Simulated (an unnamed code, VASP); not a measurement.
One calculation of MnS, two programs

```
Mn S
1.0
     3.99984    0.00000    0.00000
    -1.99992    3.46396    0.00000
     0.00000    0.00000    6.35556
Mn S
2 2
Direct
  0.33333 0.66667 0.00700
  0.66667 0.33333 0.50700
  0.33333 0.66667 0.37800
  0.66667 0.33333 0.87800
```

Alike in both runs: task single point; functional PBE-based screened hybrid with a share of 0.25 of exact exchange and HFSCREEN = 0.15; k mesh 4 × 4 × 2; occupations gaussian, width 0.05 eV; collinear spin.

|  | VASP | unnamed code |
| --- | --- | --- |
| version | VASP 6.6.1 | unnamed code |
| potentials or method | VASP PAW PBE potentials, release 64 (Mn_pv, S) | scalar-relativistic, plane waves, PAW |
| plane-wave cutoff (eV) | 520 | 420 |
| valence electrons in the cell | 38 | 42 |

The unnamed code gave:

```
gap on the k mesh at the Fermi level (eV)                     : 3.47
least direct gap on the mesh (eV)                             : 3.47
pressure (GPa)                                                : 1.4
traceless stress, the component that is largest in VASP (GPa) : 1.75
rms of the force components (eV/Å)                            : 0.164
net moment per atom (μB)                                      : 0.00
size of the moment on the site where the two differ most (μB) : 4.26
```

Q: Estimate VASP's values.

A: gap on the k mesh at the Fermi level (eV): 3.48; least direct gap on the mesh (eV): 3.48; pressure (GPa): 1.4; traceless stress, the component that is largest in VASP (GPa): 1.71; rms of the force components (eV/Å): 0.165; net moment per atom (μB): 0.00; size of the moment on the site where the two differ most (μB): 4.46.

VASP's potentials were made for PBE, not for PBE-based screened hybrid. Site moments also hang on the region over which each program counts them. Atom by atom the forces differ by 0.001 eV/Å (rms over components). VASP's potentials hold 38 valence electrons a cell and the unnamed code's 42, so a difference there can come from the potentials and not from the codes. The unnamed code's warnings: stability check not made, stress exchange threshold loose, stress scf threshold loose.

The k mesh is coarse, so the values compare programs but aren't converged.

Cost of the runs:

- unnamed code: 30 s of wall time on 4 threads of an Arm Neoverse V1, started by `dft run input.yaml --threads 4 --pin off --max-ram 8192MiB --backend cpu --events-out ev --progress --plain --runs-dir out`.

Each time is that of a single run on a shared host, so it is rough. A time includes anything else that the run computed. The unnamed code was a development build.
